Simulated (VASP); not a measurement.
MnCl2: single point with LDA+U

MnCl2:

```
CELL_PARAMETERS angstrom
1.84300 1.06406 5.82333
-1.84300 1.06406 5.82333
0.00000 -2.12811 5.82333
ATOMIC_POSITIONS crystal
Mn 0.00000 0.00000 0.00000
Cl 0.25000 0.25000 0.25000
Cl 0.75000 0.75000 0.75000
```

| Property | Result |
| --- | --- |
| Program | VASP 6.6.1 |
| Task | single point |
| Functional | LDA |
| Potentials or basis | VASP PAW LDA potentials, release 64 (Mn_sv, Cl) |
| Cutoff | 680 eV |
| k mesh | 6 × 6 × 6 |
| Occupations | gaussian, width 0.05 eV |
| Spin | collinear spin, ferromagnetic start |
| Starting moments | [5.0, 0.0, 0.0] μB |
| Hubbard terms | Mn d U = 7.0 eV |
| Dipole correction | no |
| Further INCAR settings | ALGO = Normal; EDIFF = 1e-06; NBANDS = 26 |

```json
{
  "Pressure": "-3.8 GPa",
  "Largest force": "0.606 eV/Å",
  "Band gap on the k mesh": "4.04 eV (least direct gap 4.16 eV)",
  "Net moment": "5.00 μB per cell",
  "Site moments": "Mn +4.60; Cl +0.04 μB",
  "Valence electrons inside the program's atomic spheres": "Mn 12.89; Cl 5.10"
}
```

Forces on the atoms (eV/Å):
```
Mn   0.000  0.000  0.000
Cl   0.000  0.000  0.606
Cl   0.000  0.000 -0.606
```

Stress tensor (GPa, compression positive):
```
-3.52  0.00  0.00
 0.00 -3.52  0.00
 0.00  0.00 -4.39
```

Levels at points of the mesh, in eV from the valence-band top:
Spin up:
| k point | band 15 | band 16 | band 17 | band 18 | band 19 | band 20 |
| --- | --- | --- | --- | --- | --- | --- |
| (0.00, 0.00, 0.00) | -0.53 | -0.12 | -0.12 | 4.04 | 6.04 | 9.36 |
| (0.50, 0.00, 0.00) | -1.65 | -0.72 | -0.34 | 6.00 | 7.16 | 8.86 |
| (0.50, 0.50, 0.00) | -1.61 | -0.07 | -0.03 | 5.16 | 6.27 | 8.19 |
| (0.50, 0.50, 0.50) | -0.92 | 0.00 | 0.00 | 5.37 | 6.12 | 9.73 |
Spin down:
```tsv
k point	band 8	band 9	band 10	band 11	band 12	band 13	band 14	band 15	band 16	band 17
(0.00, 0.00, 0.00)	-1.41	-1.41	-0.67	-0.67	-0.43	4.58	5.25	5.25	5.51	6.13
(0.50, 0.00, 0.00)	-2.99	-1.88	-1.85	-1.53	-1.49	4.53	6.06	6.10	6.40	6.60
(0.50, 0.50, 0.00)	-3.31	-1.71	-1.47	-1.28	-1.09	4.25	5.79	6.13	6.38	6.50
(0.50, 0.50, 0.50)	-1.82	-1.31	-1.31	-0.81	-0.81	4.98	5.27	5.27	6.16	6.16
```

Eigenvalues of the final occupation matrices:
| site | spin | trace | eigenvalues |
| --- | --- | --- | --- |
| site 1 d | 1 | 4.70 | 0.93 0.93 0.93 0.95 0.95 |
| site 1 d | 2 | 0.10 | 0.01 0.01 0.01 0.04 0.04 |

Run time: 8.5 min on 1 thread of Intel(R) Xeon(R) Platinum 8375C CPU @ 2.90GHz (Ice Lake), on a shared host, peak memory 0.39 GiB.

Caveat: the cell stands under tension; a cell with one magnetic atom can't hold antiferromagnetic order, which such compounds often take. The state reached can hang on the start; a lower one may exist.
